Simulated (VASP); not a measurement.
**Hf7MgO15 (a cell with a defect): single point with PBE0**

System: Hf7MgO15 (a cell with a defect).

```
CELL_PARAMETERS angstrom
-0.89291 5.21249 5.27760
4.26871 0.00000 5.27256
5.16162 5.21249 -0.00503
ATOMIC_POSITIONS crystal
Hf 0.44873 0.26601 0.00559
Hf 0.96314 0.75753 0.49560
Hf 0.02359 0.77607 0.94016
Hf 0.51346 0.30095 0.43316
Hf 0.07363 0.21770 0.49025
Hf 0.55859 0.72661 0.00011
Hf 0.98999 0.22409 0.05428
Mg 0.46737 0.71016 0.56022
O 0.12782 0.85130 0.61035
O 0.64153 0.33911 0.10102
O 0.11145 0.41119 0.14273
O 0.76191 0.60957 0.57624
O 0.35998 0.66942 0.89698
O 0.85447 0.15814 0.40376
O 0.40260 0.08252 0.39539
O 0.89363 0.58955 0.87769
O 0.30043 0.02498 0.06184
O 0.04602 0.14385 0.79443
O 0.53819 0.62196 0.29970
O 0.20097 0.48221 0.43325
O 0.69940 0.97541 0.93628
O 0.44603 0.36048 0.70385
O 0.95203 0.88934 0.18924
```

```yaml
Program: VASP 6.6.1
Task: single point
Functional: PBE0
Potentials_or_basis: VASP PAW PBE potentials, release 64 (Hf_pv, Mg, O)
Cutoff: 520 eV
k_mesh: 1 × 1 × 1
Occupations: fermi-dirac, width 0.01 eV
Spin: no spin polarisation
```

```
Pressure      : -10.6 GPa
Largest force : 0.634 eV/Å
```

Forces in eV/Å, atoms in the order of the input:
```
Hf  -0.242 -0.112 -0.071
Hf  -0.376  0.055 -0.091
Hf   0.088 -0.047  0.114
Hf   0.312 -0.409  0.370
Hf  -0.075  0.338  0.125
Hf   0.308  0.317 -0.139
Hf  -0.218 -0.039 -0.114
Mg  -0.078 -0.019 -0.036
O    0.255 -0.154 -0.060
O    0.229 -0.016  0.013
O   -0.186 -0.003 -0.002
O    0.028  0.110  0.459
O    0.018  0.102 -0.123
O   -0.150 -0.027 -0.065
O    0.342 -0.128  0.105
O    0.169  0.083 -0.067
O   -0.015 -0.092  0.172
O   -0.033 -0.060 -0.116
O   -0.397 -0.189 -0.264
O    0.103  0.048 -0.160
O    0.054  0.026 -0.183
O   -0.097  0.115 -0.056
O   -0.037  0.105  0.190
```

Stress tensor (GPa, compression positive):
```
-10.15  -1.52  -0.40
 -1.52  -8.10  -3.83
 -0.40  -3.83 -13.43
```

Levels at points of the mesh, in eV from the Fermi level:
```tsv
k point	band 78	band 79	band 80	band 81	band 82	band 83	band 84	band 85
(0.00, 0.00, 0.00)	-0.96	-0.72	-0.60	-0.24	5.39	6.60	6.70	6.94
```

Wall time 3.4 min on 1 thread of Intel Xeon 8481C, on a shared host, peak memory 0.46 GiB.

Caveat: the k points lie up to 1.11 Å⁻¹ apart, too coarse for converged energies, forces and pressures; the PAW data sets were made with another functional, which shifts forces and pressure a little; spin-orbit coupling is left out, which moves the levels of the heavy elements.
